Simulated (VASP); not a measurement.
Runs of VASP 6.6.1 on NaCl. The structure is cubic, space group Fm-3m (No. 225). The conventional cell has a = 5.605 Å, b = 5.605 Å, c = 5.605 Å, α = 90.00°, β = 90.00°, γ = 90.00°. Within 3.7 Å of Na (site symmetry m-3m) lie 6 Cl at 2.80 Å. Within 3.7 Å of Cl (site symmetry m-3m) lie 6 Na at 2.80 Å. 

| level | potentials or basis | k mesh | cutoff (eV) | gap on the mesh (eV) | pressure (GPa) |
| --- | --- | --- | --- | --- | --- |
| r2SCAN | VASP PAW PBE potentials, release 64 (Na_pv, Cl) | 4 × 4 × 4 | 550 | 6.00 | -0.1 |
| LDA | VASP PAW LDA potentials, release 64 (Na_pv, Cl) | 4 × 4 × 4 | 500 | (a) | -2.0 |
| PBEsol | VASP PAW PBE potentials, release 64 (Na_pv, Cl) | 2 × 2 × 2 | 500 | 4.92 | (b) |
| PBE | VASP PAW PBE potentials, release 64 (Na_pv, Cl) | 8 × 8 × 8 | 500 | 5.18 | 1.2 |
| PBE | VASP PAW PBE potentials, release 64 (Na_pv, Cl) | 6 × 6 × 6 | 500 | 5.18 | 1.2 |

Alike in all rows: task single point; no spin polarisation; cell as given; smearing gaussian 0.01 eV.

**Question.** Estimate the missing entries.

**Answer.** (a) 4.77; (b) 2.2.

Caveats: some runs use coarse meshes; the PAW data sets were made with another functional, which shifts forces and pressure a little (some runs).

Wall times with 2 atoms in the input: PBEsol single point, 5.1 s; LDA single point, 5.2 s; PBE single point (2 runs), 11 to 18 s each; r2SCAN single point, 34 s. They ran on one MPI rank of Intel Xeon Platinum 8488C (Sapphire Rapids). Launch command: `mpirun -np 1 vasp_std > vasp.out`. Each time covers all that its run computed. The hosts were shared with other jobs, which can slow a run.
